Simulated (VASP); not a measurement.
# Ga2PtCl4 (P-62m) in VASP: single point with PBE

Aim: the single point of Ga2PtCl4 with PBE.

All numbers are computed with VASP 6.6.1; they aren't measurements. Logs are shortened: lines on timing, memory, paths and dates and some standing lists are left out, and cuts for length are marked.

**1. The cell of the first run**

The structure is hexagonal, space group P-62m (No. 189). The conventional cell has a = 6.488 Å, b = 6.488 Å, c = 4.887 Å, α = 90.00°, β = 90.00°, γ = 120.00°. Within 4.2 Å of Ga (site symmetry -6) lie 9 Cl at 3.19 to 3.75 Å and 3 Ga at 3.75 Å. Pt (site symmetry -62m) has 5 Cl at 2.41 to 2.44 Å within 3.2 Å. Within 3.2 Å of Cl (site symmetry m2m) lie 1 Pt at 2.41 Å and 4 Ga at 3.19 Å. Within 3.2 Å of Cl (site symmetry -62m) lie 2 Pt at 2.44 Å.

The cell was generated, and may not be a known phase.

**2. Single point, PBE**

Contents of INCAR:

```
SYSTEM = Ga2PtCl4
PREC = Accurate
ENCUT = 500
EDIFF = 1E-6
ISMEAR = 0
SIGMA = 0.15
LREAL = .FALSE.
LASPH = .TRUE.
NELM = 120
ALGO = Normal
ISIF = 2
LWAVE = .FALSE.
LCHARG = .TRUE.
GGA = PE
LELF = .TRUE.
LVHAR = .TRUE.
NBANDS = 41
GGA_COMPAT = .FALSE.
```

Contents of KPOINTS:

```
Automatic mesh
0
G
  3 3 2
  0 0 0
```

Contents of POSCAR:

```
Ga2PtCl4
1.0
    6.4883459744     -0.0000000032      0.0000000000
   -3.2441729845      5.6190724440      0.0000000000
    0.0000000000      0.0000000000      4.8870051840
Ga Pt Cl
2 1 4
Direct
    0.3333333333      0.6666666667      0.5000000000
    0.6666666667      0.3333333333      0.5000000000
    0.0000000000      0.0000000000      0.0000000000
    0.3710457032      0.0000000000      0.0000000000
    0.0000000000      0.3710457032      0.0000000000
    0.6289542968      0.6289542968      0.0000000000
    0.0000000000      0.0000000000      0.5000000000
```

Potentials or basis: VASP PAW PBE potentials, release 64 (Ga_d, Pt, Cl).

Launch:

```
$ cat potpaw_PBE.64/Ga_d/POTCAR potpaw_PBE.64/Pt/POTCAR potpaw_PBE.64/Cl/POTCAR > POTCAR
$ mpirun -np 1 vasp_std > vasp.out
```

OUTCAR:

```text
SYSTEM = Ga2PtCl4
   PREC = Accurate
   ENCUT = 500
   EDIFF = 1E-6
   ISMEAR = 0
   LREAL = .FALSE.
   LASPH = .TRUE.
   NELM = 120
   ISIF = 2
   GGA = PE

 ion  position               nearest neighbor table
   1  0.333  0.667  0.500-
   2  0.667  0.333  0.500-
   3  0.000  0.000  0.000-   6 2.41   4 2.41   5 2.41   7 2.44   7 2.44
   4  0.371  0.000  0.000-   3 2.41
   5  0.000  0.371  0.000-   3 2.41
   6  0.629  0.629  0.000-   3 2.41
   7  0.000  0.000  0.500-   3 2.44   3 2.44

  LATTYP: Found a hexagonal cell.
 ALAT       =     6.4883459744
 C/A-ratio  =     0.7531973793

  Lattice vectors:

 A1 = (   6.4883459744,  -0.0000000032,   0.0000000000)
 A2 = (  -3.2441729845,   5.6190724440,   0.0000000000)
 A3 = (   0.0000000000,   0.0000000000,   4.8870051840)

Analysis of symmetry for initial positions (statically):
=====================================================================
 Subroutine PRICEL returns:
 Original cell was already a primitive cell.

 Routine SETGRP: Setting up the symmetry group for a
 hexagonal supercell.

 Subroutine GETGRP returns: Found 12 space group operations
 (whereof 12 operations were pure point group operations)
 out of a pool of 24 trial point group operations.

The static configuration has the point symmetry D_3h.

Analysis of symmetry for dynamics (positions and initial velocities):
=====================================================================
 Subroutine PRICEL returns:
 Original cell was already a primitive cell.

 Routine SETGRP: Setting up the symmetry group for a
 hexagonal supercell.

 Subroutine GETGRP returns: Found 12 space group operations
 (whereof 12 operations were pure point group operations)
 out of a pool of 24 trial point group operations.

The dynamic configuration has the point symmetry D_3h.

 Subroutine INISYM returns: Found 12 space group operations
 (whereof 12 operations are pure point group operations),
 and found     1 'primitive' translations

----------------------------------------------------------------------------------------

                                     Primitive cell

  volume of cell :     178.1728

  direct lattice vectors                    reciprocal lattice vectors
     6.488345974 -0.000000003  0.000000000     0.154122484  0.088982658  0.000000000
    -3.244172985  5.619072444  0.000000000     0.000000000  0.177965315  0.000000000
     0.000000000  0.000000000  4.887005184     0.000000000  0.000000000  0.204624297

  length of vectors
     6.488345974  6.488345974  4.887005184     0.177965315  0.177965315  0.204624297

  position of ions in fractional coordinates (direct lattice)
     0.333333333  0.666666667  0.500000000
     0.666666667  0.333333333  0.500000000
     0.000000000  0.000000000  0.000000000
     0.371045703  0.000000000  0.000000000
     0.000000000  0.371045703  0.000000000
     0.628954297  0.628954297  0.000000000
     0.000000000  0.000000000  0.500000000

  ion indices of the primitive-cell ions
   primitive index   ion index
                 1           1
                 2           2
                 3           3
                 4           4
                 5           5
                 6           6
                 7           7

----------------------------------------------------------------------------------------

 KPOINTS: Automatic mesh

Automatic generation of k-mesh.
 Grid dimensions read from file:
 generate k-points for:    3    3    2

 Generating k-lattice:

  Cartesian coordinates                     Fractional coordinates (reciprocal lattice)
     0.051374161  0.029660886  0.000000000     0.333333333  0.000000000  0.000000000
     0.000000000  0.059321772  0.000000000     0.000000000  0.333333333  0.000000000
     0.000000000  0.000000000  0.102312148     0.000000000  0.000000000  0.500000000

  Length of vectors
     0.059321772  0.059321772  0.102312148

  Shift w.r.t. Gamma in fractional coordinates (k-lattice)
     0.000000000  0.000000000  0.000000000

 Subroutine IBZKPT returns following result:
 ===========================================

 Found      6 irreducible k-points:

 Following reciprocal coordinates:
            Coordinates               Weight
  0.000000  0.000000  0.000000      1.000000
  0.333333 -0.000000  0.000000      6.000000
  0.333333  0.333333  0.000000      2.000000
  0.000000  0.000000  0.500000      1.000000
  0.333333 -0.000000  0.500000      6.000000
  0.333333  0.333333  0.500000      2.000000
   k-points           NKPTS =      6   k-points in BZ     NKDIM =      6   number of bands    NBANDS=     41
   number of dos      NEDOS =    301   number of ions     NIONS =      7
   total plane-waves  NPLWV =  82944
   dimension x,y,z NGX =    48 NGY =   48 NGZ =   36
   dimension x,y,z NGXF=    96 NGYF=   96 NGZF=   72
   ions per type =               2   1   4
   NGX,Y,Z   is equivalent  to a cutoff of  12.30, 12.30, 12.25 a.u.
   NGXF,Y,Z  is equivalent  to a cutoff of  24.60, 24.60, 24.49 a.u.
 SYSTEM =  Ga2PtCl4
   PREC   = accura    normal or accurate (medium, high low for compatibility)
   ISTART =      0    job   : 0-new  1-cont  2-samecut
   ICHARG =      2    charge: 1-file 2-atom 10-const
   ISPIN  =      1    spin polarized calculation?
   LNONCOLLINEAR =      F non collinear calculations
   LSORBIT =      F    spin-orbit coupling
   LASPH  =      T    aspherical Exc in radial PAW
   ENCUT  =  500.0 eV  36.75 Ry    6.06 a.u.  11.83 11.83  8.91*2*pi/ulx,y,z
   NELM   =    120;   NELMIN=  2; NELMDL= -5     # of ELM steps
   EDIFF  = 0.1E-05   stopping-criterion for ELM
   LREAL  =      F    real-space projection
   EDIFFG = 0.1E-04   stopping-criterion for IOM
   NSW    =      0    number of steps for IOM
   IBRION =     -1    ionic relax: 0-MD 1-quasi-New 2-CG
   NFREE  =      0    steps in history (QN), initial steepest desc. (CG)
   ISIF   =      2    stress and relaxation
   ISYM   =      2    0-nonsym 1-usesym 2-fastsym
   POTIM  = 0.5000    time-step for ionic-motion
   TEBEG  =    0.0;   TEEND  =   0.0 temperature during run
   PSTRESS=    0.0 pullay stress
   NELECT =      64.0000    total number of electrons
   NUPDOWN=      -1.0000    fix difference up-down
   EMIN   =  10.00;   EMAX   =-10.00  energy-range for DOS
   EFERMI =   0.00;   METHOD = LEGACY
   ISMEAR =     0;   SIGMA  =   0.15  broadening in eV -4-tet -1-fermi 0-gaus
   EFERMI_NEDOS =   21; number of points for ismear=-14 and -15
   IALGO  =     38    algorithm
   IMIX   =      4    mixing-type and parameters
     AMIX     =   0.40;   BMIX     =  1.00
     AMIX_MAG =   1.60;   BMIX_MAG =  1.00
  volume/ion in A,a.u.               =      25.45       171.77
  Fermi-wavevector in a.u.,A,eV,Ry     =   1.163736  2.199142 18.426108  1.354281
  Thomas-Fermi vector in A             =   2.300282
   LORBIT       =      0    0 simple, 1 ext, 2 COOP (PROOUT), +10 PAW based schemes
   GGA     = PE    functional components
   LHFCALC =     F    Hartree Fock is set to
   AEXX    =    0.0000 exact exchange contribution
   IVDW    =     0    specifies the selected vdW correction
   LEPSILON=     F    determine dielectric tensor
   LRPA    =     F    only Hartree local field effects (RPA)
 non-spin polarized calculation
 Gauss-broadening in eV      SIGMA  =   0.15
  energy-cutoff  :      500.00
  volume of cell :      178.17
 maximum number of plane-waves:      4536
 NGX is ok and might be reduce to    48

 number of electron      64.0000018 magnetization

 Free energy of the ion-electron system (eV)
  ---------------------------------------------------
  ext. energy  EPLUGINS =         0.00000000
  ---------------------------------------------------
  free energy    TOTEN  =       -21.63799596 eV

  energy without entropy =      -21.55823674  energy(sigma->0) =      -21.59811635

 E-fermi :   2.4161     XC(G=0):  -8.9172

 val. band max:        2.3632550577   @ k =   0.3333   0.3333   0.0000
 cond. band min:       2.4593207218   @ k =   0.3333  -0.0000   0.0000
 fundamental gap:      0.0960656641
 Fermi energy:         2.4160941442

 k-point     1 :       0.0000    0.0000    0.0000
  band No.  band energies     occupation
      1     -12.9978      2.00000
      2     -12.3634      2.00000
      3     -12.3634      2.00000
      4     -12.3501      2.00000
      5     -12.1732      2.00000
      6     -12.1732      2.00000
[... 33 lines left out ...]
     40       7.1807      0.00000
     41      10.1672      0.00000

 k-point     2 :       0.3333   -0.0000    0.0000
  band No.  band energies     occupation
      1     -12.8750      2.00000
      2     -12.5299      2.00000
      3     -12.4221      2.00000
      4     -12.2510      2.00000
      5     -12.1707      2.00000
      6     -12.1689      2.00000
[... 33 lines left out ...]
     40       7.0650      0.00000
     41       9.8034      0.00000

 k-point     3 :       0.3333    0.3333    0.0000
  band No.  band energies     occupation
      1     -12.7808      2.00000
      2     -12.5372      2.00000
      3     -12.5372      2.00000
      4     -12.2337      2.00000
      5     -12.1705      2.00000
      6     -12.1705      2.00000
[... 33 lines left out ...]
     40       7.8349      0.00000
     41       9.3323      0.00000

 k-point     4 :       0.0000    0.0000    0.5000
  band No.  band energies     occupation
      1     -12.7793      2.00000
      2     -12.4173      2.00000
      3     -12.4173      2.00000
      4     -12.2787      2.00000
      5     -12.1773      2.00000
      6     -12.1773      2.00000
[... 33 lines left out ...]
     40       8.9052      0.00000
     41      10.2591      0.00000

 k-point     5 :       0.3333   -0.0000    0.5000
  band No.  band energies     occupation
      1     -12.6659      2.00000
      2     -12.4781      2.00000
      3     -12.4405      2.00000
      4     -12.2806      2.00000
      5     -12.1814      2.00000
      6     -12.1733      2.00000
[... 33 lines left out ...]
     40       8.9966      0.00000
     41       9.7234      0.00000

 k-point     6 :       0.3333    0.3333    0.5000
  band No.  band energies     occupation
      1     -12.5235      2.00000
      2     -12.5235      2.00000
      3     -12.5199      2.00000
      4     -12.2833      2.00000
      5     -12.1735      2.00000
      6     -12.1735      2.00000
[... 33 lines left out ...]
     40       9.1350      0.00000
     41       9.4379      0.00000

------------------------ aborting loop because EDIFF is reached ----------------------------------------

  FORCE on cell =-STRESS in cart. coord.  units (eV):
  Direction    XX          YY          ZZ          XY          YZ          ZX
  --------------------------------------------------------------------------------------
  -------------------------------------------------------------------------------------
  Total       -0.1009823     -0.1009823     -0.0469855      0.0000000     -0.0000000      0.0000000
  in kB       -0.9080594     -0.9080594     -0.4225062      0.0000000     -0.0000000      0.0000000
  external PRESSURE =      -0.7462083 kB  Pullay stress =       0.0000000 kB

 VOLUME and BASIS-vectors are now :
 -----------------------------------------------------------------------------
  energy-cutoff  :      500.00
  volume of cell :      178.17
      direct lattice vectors                 reciprocal lattice vectors
     6.488345974 -0.000000003  0.000000000     0.154122484  0.088982658  0.000000000
    -3.244172985  5.619072444  0.000000000     0.000000000  0.177965315  0.000000000
     0.000000000  0.000000000  4.887005184     0.000000000  0.000000000  0.204624297

 POSITION                                       TOTAL-FORCE (eV/Angst)
 -----------------------------------------------------------------------------------
      0.00000      3.74605      2.44350         0.000000      0.000000     -0.000000
      3.24417      1.87302      2.44350         0.000000     -0.000000     -0.000000
      0.00000      0.00000      0.00000         0.000000      0.000000     -0.000000
      2.40747     -0.00000      0.00000        -0.019808      0.000000      0.000000
     -1.20374      2.08493      0.00000         0.009904     -0.017154     -0.000000
      2.04044      3.53414      0.00000         0.009904      0.017154     -0.000000
      0.00000      0.00000      2.44350         0.000000     -0.000000     -0.000000
 -----------------------------------------------------------------------------------
    total drift:                                0.000001      0.000002     -0.000000

  FREE ENERGIE OF THE ION-ELECTRON SYSTEM (eV)
  ---------------------------------------------------
  free  energy   TOTEN  =       -21.6379959576 eV

  energy  without entropy=      -21.5582367377  energy(sigma->0) =      -21.59811635
```

It took 71 s on 1 thread of Intel Xeon 8481C, shared host; peak memory 0.28 GiB.

Results:

* Free energy: -21.6380 eV
* Pressure: -0.1 GPa
* Largest force: 0.020 eV/Å
* Band gap on the k mesh: zero (bands 32 and 33 overlap by 0.14 eV)

Forces in eV/Å, atoms in the order of the input:
```
Ga   0.000  0.000  0.000
Ga   0.000  0.000  0.000
Pt   0.000  0.000  0.000
Cl  -0.020  0.000  0.000
Cl   0.010 -0.017  0.000
Cl   0.010  0.017  0.000
Cl   0.000  0.000  0.000
```

Caveat: the k points lie up to 0.64 Å⁻¹ apart; spin-orbit coupling is left out, which moves the levels of the heavy elements.

The gap in the log of VASP goes by the Fermi energy; the results here count the filled bands.